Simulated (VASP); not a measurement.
# H3CCl in VASP: notebook

Runs on H3CCl. Level: PBE+D3(BJ). Tasks: single point.

All numbers are computed with VASP 6.6.1; they aren't measurements. Logs are shortened: lines on timing, memory, paths and dates and some standing lists are left out, and cuts for length are marked.

## 1. The cell of the first run

The cell holds a disordered packing, 40 atoms: a = 8.382 Å, b = 8.382 Å, c = 8.382 Å, α = 90.00°, β = 90.00°, γ = 90.00°.

## 2. Single point, PBE+D3(BJ)

Contents of INCAR:

```
PREC = Accurate ; ENCUT = 520
EDIFF = 1E-6 ; ISMEAR = -1
SIGMA = 0.05 ; LREAL = Auto
LASPH = T ; NELM = 120
ALGO = Normal ; ISIF = 2
LWAVE = F ; LCHARG = F
GGA = PE ; IVDW = 12
NBANDS = 82 ; GGA_COMPAT = F
```

Contents of KPOINTS:

```
Automatic mesh
0
Gamma
  1 1 1
```

Contents of POSCAR:

```
H3CCl
1.0
    8.3815160000      0.0000000000      0.0000000000
    0.0000000000      8.3815160000      0.0000000000
    0.0000000000      0.0000000000      8.3815160000
C Cl H
8 8 24
Direct
    0.2114414624      0.0324762251      0.7004222148
    0.1379225429      0.5943793462      0.9383147392
    0.7234967994      0.1206345010      0.0574478412
    0.7180562562      0.7063042056      0.4665027186
    0.2448840997      0.5033099024      0.3235691491
    0.5566415431      0.5549712009      0.8903401246
    0.2419252078      0.0998745334      0.2728504008
    0.8530318382      0.3261581795      0.6587471765
    0.4267008498      0.0264510621      0.7255370031
   -0.0470439954      0.6657626138      1.0111893839
    0.7934841382      0.1089778985      0.2670638581
    0.8555015584      0.7371578125      0.6336681813
    0.3356910611      0.4393954507      0.5014128709
    0.5537184443      0.6590931760      1.0805205168
    0.3406185707     -0.0833142835      0.2135055281
    0.8156877586      0.1076296937      0.6842676194
    0.1886174291      0.1206464320      0.6027668503
    0.1742763481     -0.0909620646      0.6658938550
    0.1498535587      0.0660262416      0.8119175576
    0.2327860497      0.6715491565      0.9817555678
    0.1406428145      0.4674691309      0.9803477080
    0.1231042212      0.5906568692      0.8070258411
    0.7134031600      0.2421757591      0.0317842261
    0.8145065881      0.0632821079     -0.0191134873
    0.6055945010      0.0524606766      0.0516612985
    0.6270822605      0.6263425376      0.5035604537
    0.6558360087      0.8180262377      0.4321413930
    0.7815411914      0.6466610575      0.3673201841
    0.1910752184      0.6181817227      0.3394016071
    0.3287352789      0.5052546580      0.2286101941
    0.1402252289      0.4235033376      0.2986213950
    0.4781593211      0.6317114947      0.8140293474
    0.6798054194      0.5607100195      0.8468515720
    0.5105758910      0.4281206407      0.9089883024
    0.2640453111      0.1742644171      0.1699573204
    0.1210640175      0.0515061953      0.2988480843
    0.3033818703      0.1413348134      0.3800505780
    0.7384702242      0.3857416725      0.6459213345
    0.8967948042      0.3708636958      0.7697891408
    0.9330173682      0.3526450346      0.5614139495
```

Potentials or basis: VASP PAW PBE potentials, release 64 (C, Cl, H).

The run is started by

```bash
$ cat potpaw_PBE.64/C/POTCAR potpaw_PBE.64/Cl/POTCAR potpaw_PBE.64/H/POTCAR > POTCAR
$ mpirun -np 1 vasp_gam > vasp.out
```

OUTCAR:

```text
PREC = Accurate
   ENCUT = 520
   EDIFF = 1E-6
   ISMEAR = -1
   LREAL = Auto
   LASPH = T
   NELM = 120
   ISIF = 2
   GGA = PE
   IVDW = 12
 IVDW          = 12

 ion  position               nearest neighbor table
   1  0.211  0.032  0.700-  19 1.10  18 1.12  17 1.12   9 1.82
   2  0.138  0.594  0.938-  20 1.09  22 1.11  21 1.12  10 1.77
   3  0.723  0.121  0.057-  23 1.04  24 1.11  25 1.14  11 1.85
   4  0.718  0.706  0.467-  26 1.06  28 1.11  27 1.11  12 1.83
   5  0.245  0.503  0.324-  30 1.06  29 1.07  31 1.12  13 1.76
   6  0.557  0.555  0.890-  33 1.10  32 1.12  34 1.14  14 1.82
   7  0.242  0.100  0.273-  35 1.08  37 1.09  36 1.11  15 1.81
   8  0.853  0.326  0.659-  39 1.07  40 1.08  38 1.09  16 1.87
   9  0.427  0.026  0.726-   1 1.82
  10  0.953  0.666  0.011-   2 1.77
  11  0.793  0.109  0.267-   3 1.85
  12  0.856  0.737  0.634-   4 1.83
  13  0.336  0.439  0.501-   5 1.76
  14  0.554  0.659  0.081-   6 1.82
[... 24 lines left out ...]
  39  0.897  0.371  0.770-   8 1.07
  40  0.933  0.353  0.561-   8 1.08

  LATTYP: Found a simple cubic cell.
 ALAT       =     8.3815160000

  Lattice vectors:

 A1 = (   8.3815160000,   0.0000000000,   0.0000000000)
 A2 = (   0.0000000000,   8.3815160000,   0.0000000000)
 A3 = (   0.0000000000,   0.0000000000,   8.3815160000)

Analysis of symmetry for initial positions (statically):
=====================================================================
 Subroutine PRICEL returns:
 Original cell was already a primitive cell.

 Routine SETGRP: Setting up the symmetry group for a
 simple cubic supercell.

 Subroutine GETGRP returns: Found  1 space group operations
 (whereof  1 operations were pure point group operations)
 out of a pool of 48 trial point group operations.

The static configuration has the point symmetry C_1 .

Analysis of symmetry for dynamics (positions and initial velocities):
=====================================================================
 Subroutine PRICEL returns:
 Original cell was already a primitive cell.

 Routine SETGRP: Setting up the symmetry group for a
 simple cubic supercell.

 Subroutine GETGRP returns: Found  1 space group operations
 (whereof  1 operations were pure point group operations)
 out of a pool of 48 trial point group operations.

The dynamic configuration has the point symmetry C_1 .

 Subroutine INISYM returns: Found  1 space group operations
 (whereof  1 operations are pure point group operations),
 and found     1 'primitive' translations

----------------------------------------------------------------------------------------

                                     Primitive cell

  volume of cell :     588.7999

  direct lattice vectors                    reciprocal lattice vectors
     8.381516000  0.000000000  0.000000000     0.119310158  0.000000000  0.000000000
     0.000000000  8.381516000  0.000000000     0.000000000  0.119310158  0.000000000
     0.000000000  0.000000000  8.381516000     0.000000000  0.000000000  0.119310158

  length of vectors
     8.381516000  8.381516000  8.381516000     0.119310158  0.119310158  0.119310158

  position of ions in fractional coordinates (direct lattice)
     0.211441462  0.032476225  0.700422215
     0.137922543  0.594379346  0.938314739
     0.723496799  0.120634501  0.057447841
     0.718056256  0.706304206  0.466502719
     0.244884100  0.503309902  0.323569149
     0.556641543  0.554971201  0.890340125
[... 32 lines left out ...]
     0.896794804  0.370863696  0.769789141
     0.933017368  0.352645035  0.561413950

  ion indices of the primitive-cell ions
   primitive index   ion index
                 1           1
                 2           2
                 3           3
                 4           4
                 5           5
                 6           6
[... 32 lines left out ...]
                39          39
                40          40

----------------------------------------------------------------------------------------

 KPOINTS: Automatic mesh

Automatic generation of k-mesh.
[... 45 lines left out ...]
   TEBEG  =    0.0;   TEEND  =   0.0 temperature during run
   PSTRESS=    0.0 pullay stress
   NELECT =     112.0000    total number of electrons
   NUPDOWN=      -1.0000    fix difference up-down
   EMIN   =  10.00;   EMAX   =-10.00  energy-range for DOS
   EFERMI =   0.00;   METHOD = LEGACY
   ISMEAR =    -1;   SIGMA  =   0.05  broadening in eV -4-tet -1-fermi 0-gaus
   EFERMI_NEDOS =   21; number of points for ismear=-14 and -15
   IALGO  =     38    algorithm
   IMIX   =      4    mixing-type and parameters
     AMIX     =   0.40;   BMIX     =  1.00
     AMIX_MAG =   1.60;   BMIX_MAG =  1.00
  volume/ion in A,a.u.               =      14.72        99.34
  Fermi-wavevector in a.u.,A,eV,Ry     =   0.941510  1.779196 12.060763  0.886441
  Thomas-Fermi vector in A             =   2.069028
   LORBIT       =      0    0 simple, 1 ext, 2 COOP (PROOUT), +10 PAW based schemes
   GGA     = PE    functional components
   LHFCALC =     F    Hartree Fock is set to
   AEXX    =    0.0000 exact exchange contribution
   IVDW    =    12    specifies the selected vdW correction
   LEPSILON=     F    determine dielectric tensor
   LRPA    =     F    only Hartree local field effects (RPA)
 non-spin polarized calculation
  energy-cutoff  :      520.00
  volume of cell :      588.80
 maximum number of plane-waves:      7896
 NGX is ok and might be reduce to    64

 number of electron     112.0000004 magnetization

 Free energy of the ion-electron system (eV)
  ---------------------------------------------------
  ext. energy  EPLUGINS =         0.00000000
  ---------------------------------------------------
  free energy    TOTEN  =      -179.00359003 eV

  energy without entropy =     -179.00359003  energy(sigma->0) =     -179.00359003

 E-fermi :  -1.3892     XC(G=0):  -6.7233

 val. band max:       -2.6147641184   @ k =   0.0000   0.0000   0.0000
 cond. band min:       2.6117694134   @ k =   0.0000   0.0000   0.0000
 fundamental gap:      5.2265335318
 Fermi energy:        -1.3891532802

 k-point     1 :       0.0000    0.0000    0.0000
  band No.  band energies     occupation
      1     -17.6494      2.00000
      2     -17.4887      2.00000
      3     -17.2499      2.00000
      4     -17.1000      2.00000
      5     -17.0396      2.00000
      6     -16.9261      2.00000
[... 60 lines left out ...]
     67       4.4446      0.00000
     68       4.7906      0.00000
 [bands above 68 left out]

------------------------ aborting loop because EDIFF is reached ----------------------------------------

 Edisp (eV)   -2.17574

 E8    (eV) :    -0.5758

  FORCE on cell =-STRESS in cart. coord.  units (eV):
  Direction    XX          YY          ZZ          XY          YZ          ZX
  --------------------------------------------------------------------------------------
  -------------------------------------------------------------------------------------
  Total      -2.43513    -4.91088    -1.22862    -3.31127     0.59851    -1.53686
  in kB      -6.62621   -13.36295    -3.34318    -9.01027     1.62859    -4.18192
  external pressure =       -7.78 kB  Pullay stress =        0.00 kB

 VOLUME and BASIS-vectors are now :
 -----------------------------------------------------------------------------
  energy-cutoff  :      520.00
  volume of cell :      588.80
      direct lattice vectors                 reciprocal lattice vectors
     8.381516000  0.000000000  0.000000000     0.119310158  0.000000000  0.000000000
     0.000000000  8.381516000  0.000000000     0.000000000  0.119310158  0.000000000
     0.000000000  0.000000000  8.381516000     0.000000000  0.000000000  0.119310158

 POSITION                                       TOTAL-FORCE (eV/Angst)
 -----------------------------------------------------------------------------------
      1.77220      0.27220      5.87060        -0.113592     -0.322364     -0.557128
      1.15600      4.98180      7.86450        -0.811978     -1.288755     -0.519897
      6.06400      1.01110      0.48150        -0.282926     -2.672864      0.921504
      6.01840      5.91990      3.91000         0.527308      0.511681     -0.380278
      2.05250      4.21850      2.71200        -1.903237     -0.915574      0.230745
      4.66550      4.65150      7.46240        -0.867325     -0.015650      0.230630
[... 32 lines left out ...]
      7.51650      3.10840      6.45200         0.711670      0.048353      0.807772
      7.82010      2.95570      4.70550         0.230391     -0.288175     -0.385798
 -----------------------------------------------------------------------------------
    total drift:                                0.000907      0.018687      0.005785

  FREE ENERGIE OF THE ION-ELECTRON SYSTEM (eV)
  ---------------------------------------------------
  free  energy   TOTEN  =      -181.1793303376 eV

  energy  without entropy=     -181.1793303375  energy(sigma->0) =     -181.17933034
```

It took 100 s on 1 thread of Intel Xeon (Emerald Rapids), shared host; peak memory 0.54 GiB.

Results:

* Free energy: -181.1793 eV
* Pressure: -0.8 GPa
* Largest force: 2.841 eV/Å
* Band gap on the k mesh: 5.23 eV
* Dispersion energy per atom: -0.054 eV

Forces in eV/Å, atoms in the order of the input:
```
C   -0.114 -0.322 -0.557
C   -0.812 -1.289 -0.520
C   -0.283 -2.673  0.922
C    0.527  0.512 -0.380
C   -1.903 -0.916  0.231
C   -0.867 -0.016  0.231
C    0.084 -1.726  0.403
C   -0.971 -0.683  0.381
Cl  -0.351  0.176  0.083
Cl  -0.460  0.400  0.484
Cl  -0.274  0.020 -0.629
Cl  -0.635 -0.205 -0.746
Cl   0.281 -0.032  0.504
Cl   0.294 -0.500 -0.373
Cl   0.187 -0.030  0.105
Cl   0.423  1.195 -0.670
H   -0.045 -0.598  0.706
H    0.075  0.788  0.052
H    0.352  0.014 -0.217
H    0.279 -0.065  0.011
H    0.577  0.777 -0.149
H    0.503  0.167  0.301
H   -0.291  1.707 -0.402
H   -0.310  0.145  0.410
H    1.195  0.791  0.013
H   -0.746 -0.821  0.665
H    0.742 -0.155  0.113
H    0.054  0.543  0.217
H    0.021  0.942  0.213
H    0.715 -0.066 -0.717
H    0.770  0.146 -0.019
H    0.398 -0.816  0.199
H   -0.103 -0.141  0.066
H    0.444  1.312 -0.312
H   -0.602  0.582 -0.095
H    0.253  1.129 -0.352
H   -0.056  0.163 -0.097
H   -0.297 -0.215 -0.493
H    0.712  0.048  0.808
H    0.230 -0.288 -0.386
```

Stress tensor (GPa, compression positive):
```
-0.66 -0.90 -0.42
-0.90 -1.34  0.16
-0.42  0.16 -0.33
```

Levels at points of the mesh, in eV from the valence-band top:
| k point | band 54 | band 55 | band 56 | band 57 | band 58 | band 59 |
| --- | --- | --- | --- | --- | --- | --- |
| (0.00, 0.00, 0.00) | -0.13 | -0.08 | 0.00 | 5.23 | 5.62 | 5.80 |

Caveat: the k points lie up to 0.75 Å⁻¹ apart.

(Continued in part 2 of 2.)
